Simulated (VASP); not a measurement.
# InP3 (Im-3m) in VASP: single point with PBE

Aim: the single point of InP3 with PBE.

All numbers are computed with VASP 6.6.1; they aren't measurements. Logs are shortened: lines on timing, memory, paths and dates and some standing lists are left out, and cuts for length are marked.

## 1. The cell of the first run

It takes space group Im-3m (No. 229, cubic). The conventional cell has a = 5.434 Å, b = 5.434 Å, c = 5.434 Å, α = 90.00°, β = 90.00°, γ = 90.00°. In (site symmetry m-3m) has 6 P at 2.72 Å within 3.6 Å. P (site symmetry 4/mmm) has 2 In at 2.72 Å and 4 P at 2.72 Å within 3.6 Å.

## 2. Single point, PBE

INCAR

```
PREC = Accurate
ENCUT = 520
EDIFF = 1E-6
ISMEAR = 0
SIGMA = 0.1
LREAL = False
LASPH = True
NELM = 100
ALGO = Normal
ISIF = 2
LWAVE = False
LCHARG = True
GGA = PE
LELF = True
LVHAR = True
NBANDS = 22
```

KPOINTS

```
Automatic mesh
0
Gamma
  4 4 4
```

POSCAR

```
InP3
1.0
   -2.7169382100      2.7169382100      2.7169382100
    2.7169382100     -2.7169382100      2.7169382100
    2.7169382100      2.7169382100     -2.7169382100
In P
1 3
Direct
    0.0000000000      0.0000000000      0.0000000000
    0.0000000000      0.5000000000      0.5000000000
    0.5000000000      0.0000000000      0.5000000000
    0.5000000000      0.5000000000      0.0000000000
```

Potentials or basis: VASP PAW PBE potentials, release 64 (In_d, P).

On the command line:

```sh
cat potpaw_PBE.64/In_d/POTCAR potpaw_PBE.64/P/POTCAR > POTCAR
mpirun -np 1 vasp_std > vasp.out
```

OUTCAR:

```text
PREC = Accurate
   ENCUT = 520
   EDIFF = 1E-6
   ISMEAR = 0
   LREAL = False
   LASPH = True
   NELM = 100
   ISIF = 2
   GGA = PE

 ion  position               nearest neighbor table
   1  0.000  0.000  0.000-   2 2.72   3 2.72   4 2.72   2 2.72   3 2.72   4 2.72
   2  0.000  0.500  0.500-   1 2.72   3 2.72   4 2.72   1 2.72   4 2.72   3 2.72
   3  0.500  0.000  0.500-   1 2.72   2 2.72   4 2.72   4 2.72   1 2.72   2 2.72
   4  0.500  0.500  0.000-   1 2.72   2 2.72   3 2.72   3 2.72   2 2.72   1 2.72

  LATTYP: Found a body centered cubic cell.
 ALAT       =     5.4338764200

  Lattice vectors:

 A1 = (  -2.7169382100,   2.7169382100,   2.7169382100)
 A2 = (   2.7169382100,  -2.7169382100,   2.7169382100)
 A3 = (   2.7169382100,   2.7169382100,  -2.7169382100)

Analysis of symmetry for initial positions (statically):
=====================================================================
 Subroutine PRICEL returns:
 Original cell was already a primitive cell.

 Routine SETGRP: Setting up the symmetry group for a
 body centered cubic supercell.

 Subroutine GETGRP returns: Found 48 space group operations
 (whereof 48 operations were pure point group operations)
 out of a pool of 48 trial point group operations.

The static configuration has the point symmetry O_h .

Analysis of symmetry for dynamics (positions and initial velocities):
=====================================================================
 Subroutine PRICEL returns:
 Original cell was already a primitive cell.

 Routine SETGRP: Setting up the symmetry group for a
 body centered cubic supercell.

 Subroutine GETGRP returns: Found 48 space group operations
 (whereof 48 operations were pure point group operations)
 out of a pool of 48 trial point group operations.

The dynamic configuration has the point symmetry O_h .

 Subroutine INISYM returns: Found 48 space group operations
 (whereof 48 operations are pure point group operations),
 and found     1 'primitive' translations

----------------------------------------------------------------------------------------

                                     Primitive cell

  volume of cell :      80.2231

  direct lattice vectors                    reciprocal lattice vectors
    -2.716938210  2.716938210  2.716938210     0.000000000  0.184030685  0.184030685
     2.716938210 -2.716938210  2.716938210     0.184030685  0.000000000  0.184030685
     2.716938210  2.716938210 -2.716938210     0.184030685  0.184030685  0.000000000

  length of vectors
     4.705875021  4.705875021  4.705875021     0.260258691  0.260258691  0.260258691

  position of ions in fractional coordinates (direct lattice)
     0.000000000  0.000000000  0.000000000
     0.000000000  0.500000000  0.500000000
     0.500000000  0.000000000  0.500000000
     0.500000000  0.500000000  0.000000000

  ion indices of the primitive-cell ions
   primitive index   ion index
                 1           1
                 2           2
                 3           3
                 4           4

----------------------------------------------------------------------------------------

 KPOINTS: Automatic mesh

Automatic generation of k-mesh.
 Grid dimensions read from file:
 generate k-points for:    4    4    4

 Generating k-lattice:

  Cartesian coordinates                     Fractional coordinates (reciprocal lattice)
     0.000000000  0.046007671  0.046007671     0.250000000  0.000000000  0.000000000
     0.046007671  0.000000000  0.046007671     0.000000000  0.250000000  0.000000000
     0.046007671  0.046007671  0.000000000     0.000000000  0.000000000  0.250000000

  Length of vectors
     0.065064673  0.065064673  0.065064673

  Shift w.r.t. Gamma in fractional coordinates (k-lattice)
     0.000000000  0.000000000  0.000000000

 Subroutine IBZKPT returns following result:
 ===========================================

 Found      8 irreducible k-points:

 Following reciprocal coordinates:
            Coordinates               Weight
  0.000000  0.000000  0.000000      1.000000
  0.250000  0.000000  0.000000     12.000000
  0.500000  0.000000  0.000000      6.000000
  0.250000  0.250000  0.000000     24.000000
  0.250000  0.250000  0.250000      2.000000
 -0.250000  0.250000  0.250000      6.000000
  0.500000  0.500000  0.250000     12.000000
  0.500000  0.500000  0.500000      1.000000
   k-points           NKPTS =      8   k-points in BZ     NKDIM =      8   number of bands    NBANDS=     22
   number of dos      NEDOS =    301   number of ions     NIONS =      4
   total plane-waves  NPLWV =  46656
   dimension x,y,z NGX =    36 NGY =   36 NGZ =   36
   dimension x,y,z NGXF=    72 NGYF=   72 NGZF=   72
   ions per type =               1   3
   NGX,Y,Z   is equivalent  to a cutoff of  12.72, 12.72, 12.72 a.u.
   NGXF,Y,Z  is equivalent  to a cutoff of  25.44, 25.44, 25.44 a.u.
 SYSTEM =  unknown system
   PREC   = accura    normal or accurate (medium, high low for compatibility)
   ISTART =      0    job   : 0-new  1-cont  2-samecut
   ICHARG =      2    charge: 1-file 2-atom 10-const
   ISPIN  =      1    spin polarized calculation?
   LNONCOLLINEAR =      F non collinear calculations
   LSORBIT =      F    spin-orbit coupling
   LASPH  =      T    aspherical Exc in radial PAW
   ENCUT  =  520.0 eV  38.22 Ry    6.18 a.u.   8.75  8.75  8.75*2*pi/ulx,y,z
   NELM   =    100;   NELMIN=  2; NELMDL= -5     # of ELM steps
   EDIFF  = 0.1E-05   stopping-criterion for ELM
   LREAL  =      F    real-space projection
   EDIFFG = 0.1E-04   stopping-criterion for IOM
   NSW    =      0    number of steps for IOM
   IBRION =     -1    ionic relax: 0-MD 1-quasi-New 2-CG
   NFREE  =      0    steps in history (QN), initial steepest desc. (CG)
   ISIF   =      2    stress and relaxation
   ISYM   =      2    0-nonsym 1-usesym 2-fastsym
   POTIM  = 0.5000    time-step for ionic-motion
   TEBEG  =    0.0;   TEEND  =   0.0 temperature during run
   PSTRESS=    0.0 pullay stress
   NELECT =      28.0000    total number of electrons
   NUPDOWN=      -1.0000    fix difference up-down
   EMIN   =  10.00;   EMAX   =-10.00  energy-range for DOS
   EFERMI =   0.00;   METHOD = LEGACY
   ISMEAR =     0;   SIGMA  =   0.10  broadening in eV -4-tet -1-fermi 0-gaus
   EFERMI_NEDOS =   21; number of points for ismear=-14 and -15
   IALGO  =     38    algorithm
   IMIX   =      4    mixing-type and parameters
     AMIX     =   0.40;   BMIX     =  1.00
     AMIX_MAG =   1.60;   BMIX_MAG =  1.00
  volume/ion in A,a.u.               =      20.06       135.34
  Fermi-wavevector in a.u.,A,eV,Ry     =   1.152642  2.178177 18.076475  1.328583
  Thomas-Fermi vector in A             =   2.289292
   LORBIT       =      0    0 simple, 1 ext, 2 COOP (PROOUT), +10 PAW based schemes
   GGA     = PE    functional components
   LHFCALC =     F    Hartree Fock is set to
   AEXX    =    0.0000 exact exchange contribution
   IVDW    =     0    specifies the selected vdW correction
   LEPSILON=     F    determine dielectric tensor
   LRPA    =     F    only Hartree local field effects (RPA)
 non-spin polarized calculation
 Gauss-broadening in eV      SIGMA  =   0.10
  energy-cutoff  :      520.00
  volume of cell :       80.22
 maximum number of plane-waves:      2214
 NGX is ok and might be reduce to    36
   NGX = 17   NGY = 17   NGZ = 17

 number of electron      28.0000010 magnetization

 Free energy of the ion-electron system (eV)
  ---------------------------------------------------
  ext. energy  EPLUGINS =         0.00000000
  ---------------------------------------------------
  free energy    TOTEN  =       -17.42786411 eV

  energy without entropy =      -17.41428861  energy(sigma->0) =      -17.42107636

 E-fermi :   6.4955     XC(G=0): -10.2846

 val. band max:        6.3841796649   @ k =   0.5000   0.5000   0.2500
 cond. band min:       6.5848418951   @ k =   0.2500   0.2500   0.0000
 fundamental gap:      0.2006622303
 Fermi energy:         6.4954518484

 k-point     1 :       0.0000    0.0000    0.0000
  band No.  band energies     occupation
      1      -7.7019      2.00000
      2      -7.7019      2.00000
      3      -7.5425      2.00000
      4      -7.5425      2.00000
      5      -7.5425      2.00000
      6      -6.4869      2.00000
[... 14 lines left out ...]
     21      11.2161      0.00000
     22      14.9798      0.00000

 k-point     2 :       0.2500    0.0000    0.0000
  band No.  band energies     occupation
      1      -7.7131      2.00000
      2      -7.6817      2.00000
      3      -7.5477      2.00000
      4      -7.5422      2.00000
      5      -7.5314      2.00000
      6      -5.9599      2.00000
[... 14 lines left out ...]
     21      12.0476      0.00000
     22      14.2804      0.00000

 k-point     3 :       0.5000    0.0000    0.0000
  band No.  band energies     occupation
      1      -7.7295      2.00000
      2      -7.6601      2.00000
      3      -7.5530      2.00000
      4      -7.5416      2.00000
      5      -7.5202      2.00000
      6      -4.8040      2.00000
[... 14 lines left out ...]
     21      12.8824      0.00000
     22      14.3349      0.00000

 k-point     4 :       0.2500    0.2500    0.0000
  band No.  band energies     occupation
      1      -7.7090      2.00000
      2      -7.6801      2.00000
      3      -7.5506      2.00000
      4      -7.5393      2.00000
      5      -7.5280      2.00000
      6      -4.9667      2.00000
[... 14 lines left out ...]
     21      12.9861      0.00000
     22      14.2962      0.00000

 k-point     5 :       0.2500    0.2500    0.2500
  band No.  band energies     occupation
      1      -7.6598      2.00000
      2      -7.6598      2.00000
      3      -7.5453      2.00000
      4      -7.5453      2.00000
      5      -7.5453      2.00000
      6      -3.7296      2.00000
[... 14 lines left out ...]
     21      11.7615      0.00000
     22      16.6817      0.00000

 k-point     6 :      -0.2500    0.2500    0.2500
  band No.  band energies     occupation
      1      -7.7505      2.00000
      2      -7.7043      2.00000
      3      -7.5369      2.00000
      4      -7.5369      2.00000
      5      -7.5326      2.00000
      6      -5.4248      2.00000
[... 14 lines left out ...]
     21      13.2110      0.00000
     22      13.2110      0.00000

 k-point     7 :       0.5000    0.5000    0.2500
  band No.  band energies     occupation
      1      -7.7682      2.00000
      2      -7.7415      2.00000
      3      -7.5381      2.00000
      4      -7.5323      2.00000
      5      -7.5216      2.00000
      6      -4.3109      2.00000
[... 14 lines left out ...]
     21      13.4066      0.00000
     22      13.9759      0.00000

 k-point     8 :       0.5000    0.5000    0.5000
  band No.  band energies     occupation
      1      -7.8102      2.00000
      2      -7.8102      2.00000
      3      -7.5230      2.00000
      4      -7.5230      2.00000
      5      -7.5230      2.00000
      6      -3.6809      2.00000
[... 14 lines left out ...]
     21      12.8805      0.00000
     22      15.9019      0.00000

------------------------ aborting loop because EDIFF is reached ----------------------------------------

  FORCE on cell =-STRESS in cart. coord.  units (eV):
  Direction    XX          YY          ZZ          XY          YZ          ZX
  --------------------------------------------------------------------------------------
  -------------------------------------------------------------------------------------
  Total       -3.3165232     -3.3165232     -3.3165232      0.0000000     -0.0000000     -0.0000000
  in kB      -66.2360370    -66.2360370    -66.2360370      0.0000000     -0.0000000     -0.0000000
  external PRESSURE =     -66.2360370 kB  Pullay stress =       0.0000000 kB

 VOLUME and BASIS-vectors are now :
 -----------------------------------------------------------------------------
  energy-cutoff  :      520.00
  volume of cell :       80.22
      direct lattice vectors                 reciprocal lattice vectors
    -2.716938210  2.716938210  2.716938210     0.000000000  0.184030685  0.184030685
     2.716938210 -2.716938210  2.716938210     0.184030685  0.000000000  0.184030685
     2.716938210  2.716938210 -2.716938210     0.184030685  0.184030685  0.000000000

 POSITION                                       TOTAL-FORCE (eV/Angst)
 -----------------------------------------------------------------------------------
      0.00000      0.00000      0.00000         0.000000      0.000000     -0.000000
      2.71694      0.00000      0.00000        -0.000000      0.000000      0.000000
      0.00000      2.71694      0.00000         0.000000     -0.000000      0.000000
      0.00000      0.00000      2.71694         0.000000     -0.000000     -0.000000
 -----------------------------------------------------------------------------------
    total drift:                                0.000000     -0.000000     -0.000000

  FREE ENERGIE OF THE ION-ELECTRON SYSTEM (eV)
  ---------------------------------------------------
  free  energy   TOTEN  =       -17.4278641078 eV

  energy  without entropy=      -17.4142886066  energy(sigma->0) =      -17.42107636
```

It took 7.9 s on 1 thread of Intel Xeon Platinum 8559C (Emerald Rapids), shared host; peak memory 0.2 GiB.

What came out:

* Free energy: -17.4279 eV
* Pressure: -6.6 GPa
* Band gap on the k mesh: zero (band 14 reaches 6.61 eV, above the bottom of band 15 at 4.69 eV)

Caveat: the k points lie up to 0.41 Å⁻¹ apart; spin-orbit coupling is left out, which moves the levels of the heavy elements.
